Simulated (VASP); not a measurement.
# RuC3: single point with PBE

Crystal: RuC3.

```
Ru C
1.0
     0.00000    2.73145    2.73145
     2.73145    0.00000    2.73145
     2.73145    2.73145    0.00000
Ru C
1 3
Direct
  0.00000 0.00000 0.00000
  0.50000 0.50000 0.50000
  0.25000 0.25000 0.25000
  0.75000 0.75000 0.75000
```

```
Program                : VASP 6.6.1
Task                   : single point
Functional             : PBE
Potentials or basis    : VASP PAW PBE potentials, release 64 (Ru_pv, C)
Cutoff                 : 600 eV
k mesh                 : 6 × 6 × 6
Occupations            : gaussian, width 0.1 eV
Spin                   : no spin polarisation
Dipole correction      : no
Further INCAR settings : ALGO = Normal; EDIFF = 1e-06; NBANDS = 21
```

```
Pressure               : -30.2 GPa
Band gap on the k mesh : zero (bands 13 and 14 overlap by 1.80 eV)
```

Levels at points of the mesh, in eV from the Fermi level:
| k point | band 11 | band 12 | band 13 | band 14 | band 15 | band 16 |
| --- | --- | --- | --- | --- | --- | --- |
| (0.00, 0.00, 0.00) | -1.62 | -1.62 | -1.52 | -1.52 | 2.60 | 2.60 |
| (0.50, 0.00, 0.00) | -1.72 | -0.93 | -0.93 | 1.47 | 1.65 | 1.87 |
| (0.50, 0.50, 0.00) | -2.08 | -0.98 | -0.14 | 1.43 | 1.97 | 2.65 |

Run time: 15 s on 1 thread of Intel(R) Xeon(R) Processor (Emerald Rapids) (shared host), peak memory 0.18 GiB.

Caveat: the cell stands under tension.
